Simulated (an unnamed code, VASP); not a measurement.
# AlRu in VASP and in the unnamed code

Contents of INCAR:

```
PREC = Accurate
ENCUT = 520
EDIFF = 1E-6
ISMEAR = 0
SIGMA = 0.15
LREAL = False
LASPH = True
NELM = 100
ALGO = Fast
ISIF = 2
LWAVE = False
LCHARG = False
GGA = PS
NBANDS = 34
```

The input KPOINTS:

```
Automatic mesh
0
Gamma
  20 20 7
```

Contents of POSCAR:

```
AlRu
1.0
    0.0000000000     -2.9764078218      0.0000000000
    0.0000000000      0.0000000000     -2.9764078218
   14.9292234653      0.0000000000      0.0000000000
Al Ru
3 3
Direct
    0.0000000000      0.0000000000      0.1495159511
    0.0000000000      0.0000000000      0.3488838438
    0.0000000000      0.0000000000      0.5482517365
    0.5000000000      0.5000000000      0.0498320048
    0.5000000000      0.5000000000      0.2491998975
    0.5000000000      0.5000000000      0.4485677902
```

Input for the unnamed code:

```yaml
crystal:
  lattice:
    - [0.0, -2.9764078218, 0.0]
    - [0.0, 0.0, -2.9764078218]
    - [14.9292234653, 0.0, 0.0]
  atoms:
    - { symbol: Al, position: [0.0, 0.0, 0.1495159511] }
    - { symbol: Al, position: [0.0, 0.0, 0.3488838438] }
    - { symbol: Al, position: [0.0, 0.0, 0.5482517365] }
    - { symbol: Ru, position: [0.5, 0.5, 0.0498320048] }
    - { symbol: Ru, position: [0.5, 0.5, 0.2491998975] }
    - { symbol: Ru, position: [0.5, 0.5, 0.4485677902] }
basis:
  ecutwfc: 420
kpoints:
  mp_grid: { grid: [20, 20, 7] }
hamiltonian:
  xc: pbesol
scf:
  occupations: { method: gaussian, width: 0.15 }
output:
  forces: true
  stress: true
  eigenvalues: true
```

Alike in both runs: task single point; functional PBEsol; k mesh 20 × 20 × 7; occupations gaussian, width 0.15 eV; no spin polarisation.

|  | VASP | unnamed code |
| --- | --- | --- |
| version | VASP 6.6.1 | unnamed code |
| potentials or method | VASP PAW PBE potentials, release 64 (Al, Ru_pv) | scalar-relativistic, plane waves, PAW |
| plane-wave cutoff (eV) | 520 | 420 |
| valence electrons in the cell | 51 | 57 |

|  | VASP | unnamed code | unnamed code less VASP |
| --- | --- | --- | --- |
| gap on the k mesh at the Fermi level (eV) | none | none | - |
| rms of the force components (eV/Å) | 0.499 | 0.503 | +0.0041 |

VASP's potentials were made for PBE, not for PBEsol. Atom by atom the forces differ by 0.004 eV/Å (rms over components). A gap of «none» marks a metal or a gap that the smearing closes. With one functional, cell and mesh, what is left measures potentials, basis and numerics. VASP's potentials hold 51 valence electrons a cell and the unnamed code's 57, so a difference there can come from the potentials and not from the codes.

How long it took:

- unnamed code: 55 s of wall time on 2 threads of an Intel Xeon Platinum 8259CL (Skylake/Cascade Lake), started by `dft run input.yaml --threads 2 --pin off --max-ram 5120MiB --backend cpu --events-out ev --progress --plain --runs-dir out`.

Each time is that of a single run on a host shared with other jobs, which can slow it. A run may also have computed things that aren't shown. The unnamed code was a development build. These times show the scale of the cost.
